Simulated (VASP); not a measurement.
# MnS (I-4m2) in VASP: single point with PBEsol

Aim: the single point of MnS with PBEsol.

All numbers are computed with VASP 6.6.1; they aren't measurements. Logs are shortened: lines on timing, memory, paths and dates and some standing lists are left out, and cuts for length are marked.

### Step 1. The cell of the first run

Symmetry: I-4m2, No. 119, tetragonal system. Conventional cell: a = 4.039 Å, b = 4.039 Å, c = 5.600 Å, α = 90.00°, β = 90.00°, γ = 90.00°. Mn (site symmetry -4m2) has 4 S at 2.46 Å within 3.2 Å. S (site symmetry -4m2) has 4 Mn at 2.46 Å within 3.2 Å.

### Step 2. Single point, PBEsol, collinear spin, ferromagnetic start

Input file INCAR:

```
PREC     = Accurate       # precision mode
ENCUT    = 500            # plane-wave cutoff, eV
EDIFF    = 1E-6           # SCF threshold, eV
ISMEAR   = -1             # smearing method
SIGMA    = 0.05           # smearing width, eV
LREAL    = F              # projectors in reciprocal space
LASPH    = T              # aspherical terms in the spheres
NELM     = 200            # most SCF steps
ALGO     = Normal         # electronic algorithm
ISIF     = 2              # what is computed and relaxed
LWAVE    = F              # write WAVECAR
LCHARG   = F              # write CHGCAR
ISPIN    = 2              # spin polarisation
MAGMOM   = 5.2 0          # initial moments
LORBIT   = 11             # projections on sites
LMAXMIX  = 4              # l up to which the mixer works
GGA      = PS             # functional
NBANDS   = 20             # bands
GGA_COMPAT= F
```

Input file KPOINTS:

```
Automatic mesh
0
Gamma
  11 11 11
```

Input file POSCAR:

```
MnS
1.0
    0.0000000000      2.8560000000      2.8000000000
    2.8560000000      0.0000000000      2.8000000000
    2.8560000000      2.8560000000      0.0000000000
Mn S
1 1
Direct
    0.0000000000      0.0000000000      0.0000000000
    0.2500000000      0.2500000000      0.2500000000
```

Potentials or basis: VASP PAW PBE potentials, release 64 (Mn_pv, S).

On the command line:

```bash
$ cat potpaw_PBE.64/Mn_pv/POTCAR potpaw_PBE.64/S/POTCAR > POTCAR
$ mpirun -np 1 vasp_std > vasp.out
```

OUTCAR:

```text
PREC = Accurate
   ENCUT = 500
   EDIFF = 1E-6
   ISMEAR = -1
   LREAL = F
   LASPH = T
   NELM = 200
   ISIF = 2
   ISPIN = 2
   LORBIT = 11
   GGA = PS

 ion  position               nearest neighbor table
   1  0.000  0.000  0.000-   2 2.46   2 2.46   2 2.46   2 2.46
   2  0.250  0.250  0.250-   1 2.46   1 2.46   1 2.46   1 2.46

  LATTYP: Found a body centered tetragonal cell.
 ALAT       =     4.0389939341
 C/A-ratio  =     1.3864838847

  Lattice vectors:

 A1 = (   0.0000000000,  -2.8560000000,  -2.8000000000)
 A2 = (   0.0000000000,   2.8560000000,  -2.8000000000)
 A3 = (   2.8560000000,   0.0000000000,   2.8000000000)

Analysis of symmetry for initial positions (statically):
=====================================================================
 Subroutine PRICEL returns:
 Original cell was already a primitive cell.

 Routine SETGRP: Setting up the symmetry group for a
 body centered tetragonal supercell.

 Subroutine GETGRP returns: Found  8 space group operations
 (whereof  8 operations were pure point group operations)
 out of a pool of 16 trial point group operations.

The static configuration has the point symmetry D_2d.

Analysis of symmetry for dynamics (positions and initial velocities):
=====================================================================
 Subroutine PRICEL returns:
 Original cell was already a primitive cell.

 Routine SETGRP: Setting up the symmetry group for a
 body centered tetragonal supercell.

 Subroutine GETGRP returns: Found  8 space group operations
 (whereof  8 operations were pure point group operations)
 out of a pool of 16 trial point group operations.

The dynamic configuration has the point symmetry D_2d.

Analysis of structural, dynamic, and magnetic symmetry:
=====================================================================
 Subroutine PRICEL returns:
 Original cell was already a primitive cell.

 Routine SETGRP: Setting up the symmetry group for a
 body centered tetragonal supercell.

 Subroutine GETGRP returns: Found  8 space group operations
 (whereof  8 operations were pure point group operations)
 out of a pool of 16 trial point group operations.

The overall configuration has the point symmetry D_2d.

 Subroutine INISYM returns: Found  8 space group operations
 (whereof  8 operations are pure point group operations),
 and found     1 'primitive' translations

[... 111 lines left out ...]
   IALGO  =     38    algorithm
   IMIX   =      4    mixing-type and parameters
     AMIX     =   0.40;   BMIX     =  1.00
     AMIX_MAG =   1.60;   BMIX_MAG =  1.00
  volume/ion in A,a.u.               =      22.84       154.12
  Fermi-wavevector in a.u.,A,eV,Ry     =   1.222056  2.309352 20.319235  1.493422
  Thomas-Fermi vector in A             =   2.357217
   LORBIT       =     11    0 simple, 1 ext, 2 COOP (PROOUT), +10 PAW based schemes
   GGA     = PS    functional components
   LHFCALC =     F    Hartree Fock is set to
   AEXX    =    0.0000 exact exchange contribution
   IVDW    =     0    specifies the selected vdW correction
   LEPSILON=     F    determine dielectric tensor
   LRPA    =     F    only Hartree local field effects (RPA)
 spin polarized calculation
  energy-cutoff  :      500.00
  volume of cell :       45.68
 maximum number of plane-waves:      1195
 NGX is ok and might be reduce to    30

 number of electron      19.0000000 magnetization       4.9597894

 Free energy of the ion-electron system (eV)
  ---------------------------------------------------
  ext. energy  EPLUGINS =         0.00000000
  ---------------------------------------------------
  free energy    TOTEN  =       -14.72529915 eV

  energy without entropy =      -14.72081992  energy(sigma->0) =      -14.72305953

 E-fermi :   4.0585     XC(G=0):  -9.3340

 val. band max:        4.0203578910   @ k =   0.0909   0.0000   0.0909
 cond. band min:       4.0634907721   @ k =  -0.0909   0.0909   0.0000
 fundamental gap:      0.0431328811
 Fermi energy:         4.0585492848

 spin component 1

 k-point     1 :       0.0000    0.0000    0.0000
  band No.  band energies     occupation
      1     -46.5862      1.00000
      2     -46.5784      1.00000
      3     -46.5784      1.00000
      4      -9.6321      1.00000
      5      -0.7180      1.00000
      6      -0.7180      1.00000
[... 541 lines left out ...]
     19      16.8324      0.00000
     20      17.3602      0.00000

 [... further k-points ...]

 spin component 2

 k-point     1 :       0.0000    0.0000    0.0000
  band No.  band energies     occupation
      1     -42.0065      1.00000
      2     -42.0010      1.00000
      3     -42.0010      1.00000
      4      -9.3081      1.00000
      5       0.9003      1.00000
      6       0.9003      1.00000
[... 541 lines left out ...]
     19      17.5921      0.00000
     20      18.4694      0.00000

 [... further k-points ...]

------------------------ aborting loop because EDIFF is reached ----------------------------------------

  FORCE on cell =-STRESS in cart. coord.  units (eV):
  Direction    XX          YY          ZZ          XY          YZ          ZX
  --------------------------------------------------------------------------------------
  -------------------------------------------------------------------------------------
  Total       -1.1047623     -1.1047623     -0.9891554      0.0000000     -0.0000000     -0.0000000
  in kB      -38.7502928    -38.7502928    -34.6953030      0.0000000     -0.0000000     -0.0000000
  external PRESSURE =     -37.3986295 kB  Pullay stress =       0.0000000 kB

 VOLUME and BASIS-vectors are now :
 -----------------------------------------------------------------------------
  energy-cutoff  :      500.00
  volume of cell :       45.68
      direct lattice vectors                 reciprocal lattice vectors
     0.000000000  2.856000000  2.800000000    -0.175070028  0.175070028  0.178571429
     2.856000000  0.000000000  2.800000000     0.175070028 -0.175070028  0.178571429
     2.856000000  2.856000000  0.000000000     0.175070028  0.175070028 -0.178571429

 POSITION                                       TOTAL-FORCE (eV/Angst)
 -----------------------------------------------------------------------------------
      0.00000      0.00000      0.00000        -0.000000     -0.000000      0.000000
      1.42800      1.42800      1.40000         0.000000      0.000000     -0.000000
 -----------------------------------------------------------------------------------
    total drift:                               -0.000000     -0.000000      0.000000

  FREE ENERGIE OF THE ION-ELECTRON SYSTEM (eV)
  ---------------------------------------------------
  free  energy   TOTEN  =       -14.7252991465 eV

  energy  without entropy=      -14.7208199199  energy(sigma->0) =      -14.72305953

 total charge

# of ion       s       p       d       tot
------------------------------------------
    1        0.256   6.201   4.887  11.344
    2        1.309   2.409   0.000   3.719
--------------------------------------------------
tot          1.566   8.610   4.887  15.063

 magnetization (x)

# of ion       s       p       d       tot
------------------------------------------
    1        0.049   0.063   4.247   4.358
    2        0.010   0.072   0.000   0.083
--------------------------------------------------
tot          0.059   0.135   4.247   4.441
```

OSZICAR:

```text
N       E                     dE             d eps       ncg     rms          rms(c)
DAV:   1     0.146637344395E+03    0.14664E+03   -0.10049E+04 10264   0.903E+02
DAV:   2    -0.779448114034E+01   -0.15443E+03   -0.14550E+03 10612   0.264E+02
DAV:   3    -0.158331498573E+02   -0.80387E+01   -0.79565E+01 11812   0.665E+01
DAV:   4    -0.159400805462E+02   -0.10693E+00   -0.10687E+00 11364   0.789E+00
DAV:   5    -0.159419346912E+02   -0.18541E-02   -0.18541E-02 11656   0.109E+00    0.109E+01
DAV:   6    -0.146304920458E+02    0.13114E+01   -0.46555E+00 11716   0.253E+01    0.912E+00
DAV:   7    -0.147199411628E+02   -0.89449E-01   -0.64295E-01 11044   0.782E+00    0.563E+00
DAV:   8    -0.147302423903E+02   -0.10301E-01   -0.36746E-02 11540   0.165E+00    0.290E+00
DAV:   9    -0.147241918261E+02    0.60506E-02   -0.87354E-03 10844   0.100E+00    0.278E-01
DAV:  10    -0.147250969290E+02   -0.90510E-03   -0.17098E-03 10952   0.297E-01    0.159E-01
DAV:  11    -0.147252309041E+02   -0.13398E-03   -0.11740E-04 11504   0.745E-02    0.105E-01
DAV:  12    -0.147252897771E+02   -0.58873E-04   -0.85057E-05 10768   0.580E-02    0.628E-02
DAV:  13    -0.147252968686E+02   -0.70915E-05   -0.16196E-05 11116   0.260E-02    0.276E-02
DAV:  14    -0.147252989291E+02   -0.20605E-05   -0.46746E-06 11440   0.134E-02    0.700E-03
DAV:  15    -0.147252991465E+02   -0.21746E-06   -0.27632E-07  7636   0.408E-03
   1 F= -.14725299E+02 E0= -.14723060E+02  d E =-.447923E-02  mag=     4.9597
```

It took 5.9 min on 1 thread of Intel Xeon (Emerald Rapids), shared host; peak memory 0.3 GiB.

What came out:

```yaml
Free_energy: -14.7253 eV
Pressure: -3.7 GPa
Net_moment: 4.96 μB per cell
Site_moments: Mn +4.36; S +0.08 μB
Valence_electrons_inside_the_program's_atomic_spheres: Mn 11.34; S 3.72
```

Caveat: the cell stands under tension; the PAW data sets were made with another functional, which shifts forces and pressure a little; a cell with one magnetic atom can't hold antiferromagnetic order, which such compounds often take; semilocal functionals often make such compounds metallic where correlation or magnetic order opens a gap, which also shifts bond lengths.
